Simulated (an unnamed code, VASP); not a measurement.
Ga2O3: VASP beside the unnamed code

File POSCAR:

```
Ga2O3
1.0
    6.1278415757     -1.5195305764      0.0025325578
    6.1278415757      1.5195305764      0.0025325578
   -1.3883852660      0.0000000000      5.6399772456
Ga O
4 6
Direct
    0.0790342351      0.1122801265      0.8037413802
    0.8979922875      0.9312381789      0.2141637038
    0.6472411365      0.6804870279      0.3234291996
    0.3297853861      0.3630312775      0.6944758844
    0.1642143310      0.1642143310      0.1091577328
    0.8357856690      0.8357856690      0.8908422672
    0.1733419983      0.1733419983      0.5635248269
    0.8266580017      0.8266580017      0.4364751731
    0.4962851429      0.4962851429      0.2562373610
    0.5037148571      0.5037148571      0.7437626390
```

Contents of INCAR.step1:

```
PREC = Accurate
ENCUT = 520
ISMEAR = 0
SIGMA = 0.05
LREAL = False
LASPH = True
NELM = 60
NBANDS = 55
GGA = PE
ALGO = Normal
EDIFF = 1E-4
LWAVE = True
LCHARG = False
KPAR = 4
```

The input INCAR.step2:

```
PREC = Accurate
ENCUT = 520
EDIFF = 1E-7
ISMEAR = 0
SIGMA = 0.05
LREAL = False
LASPH = True
NELM = 60
ALGO = Normal
ISIF = 2
LWAVE = False
LCHARG = False
METAGGA = R2SCAN
LMIXTAU = True
NBANDS = 55
ISTART = 1
KPAR = 4
```

KPOINTS

```
Automatic mesh
0
Gamma
  8 8 4
```

Input for the unnamed code:

```yaml
crystal:
  lattice:
    - [6.1278415757, -1.5195305764, 0.0025325578]
    - [6.1278415757, 1.5195305764, 0.0025325578]
    - [-1.388385266, 0.0, 5.6399772456]
  atoms:
    - { symbol: Ga, position: [0.0790342351, 0.1122801265, 0.8037413802] }
    - { symbol: Ga, position: [0.8979922875, 0.9312381789, 0.2141637038] }
    - { symbol: Ga, position: [0.6472411365, 0.6804870279, 0.3234291996] }
    - { symbol: Ga, position: [0.3297853861, 0.3630312775, 0.6944758844] }
    - { symbol: O, position: [0.164214331, 0.164214331, 0.1091577328] }
    - { symbol: O, position: [0.835785669, 0.835785669, 0.8908422672] }
    - { symbol: O, position: [0.1733419983, 0.1733419983, 0.5635248269] }
    - { symbol: O, position: [0.8266580017, 0.8266580017, 0.4364751731] }
    - { symbol: O, position: [0.4962851429, 0.4962851429, 0.256237361] }
    - { symbol: O, position: [0.5037148571, 0.5037148571, 0.743762639] }
basis:
  ecutwfc: 500
kpoints:
  mp_grid: { grid: [8, 8, 4] }
hamiltonian:
  xc: r2scan
scf:
  occupations: { method: gaussian, width: 0.05 }
output:
  forces: true
  stress: true
  eigenvalues: true
```

Change from the starting cell: all Ga atoms moved +0.087 Å, as atom 1 along Cartesian [1 1 1].

Alike in both runs: task single point; functional r2SCAN; k mesh 8 × 8 × 4; occupations gaussian, width 0.05 eV; no spin polarisation.

|  | VASP | unnamed code |
| --- | --- | --- |
| version | VASP 6.6.1 | unnamed code |
| potentials or method | VASP PAW PBE potentials, release 64 (Ga_d, O) | scalar-relativistic, plane waves, PAW |
| plane-wave cutoff (eV) | 520 | 500 |
| valence electrons in the cell | 88 | 88 |

|  | VASP | unnamed code | unnamed code less VASP |
| --- | --- | --- | --- |
| gap on the k mesh at the Fermi level (eV) | 3.01 | 3.03 | +0.020 |
| least direct gap on the mesh (eV) | 3.03 | 3.05 | +0.017 |
| pressure (GPa) | 2.8 | 1.0 | -1.84 |
| traceless stress, the component that is largest in VASP (GPa) | 0.31 | 0.34 | +0.024 |
| rms of the force components (eV/Å) | 0.679 | 0.648 | -0.0312 |

VASP's potentials were made for PBE, not for r2SCAN. Atom by atom the forces differ by 0.046 eV/Å (rms over components). The functional is the same, so the differences come from potentials, cutoffs and numerics.

Time and hardware:

|  | VASP | unnamed code |
| --- | --- | --- |
| wall time | not given | 35 s |
| run on | 4 cores (one MPI rank each) | 2 threads |
| processor | Intel Xeon Platinum 8488C (Sapphire Rapids) | Intel Xeon 6975P-C (Granite Rapids) |
| launch command | `mpirun -np 4 vasp_std > vasp.out` | `dft run input.yaml --threads 2 --pin off --max-ram 5120MiB --backend cpu --events-out ev --progress --plain --runs-dir out` |

Each run was timed once on a host shared with other jobs, which can slow it. A time includes anything else that the run computed. The unnamed code was a development build. These times show the scale of the cost.
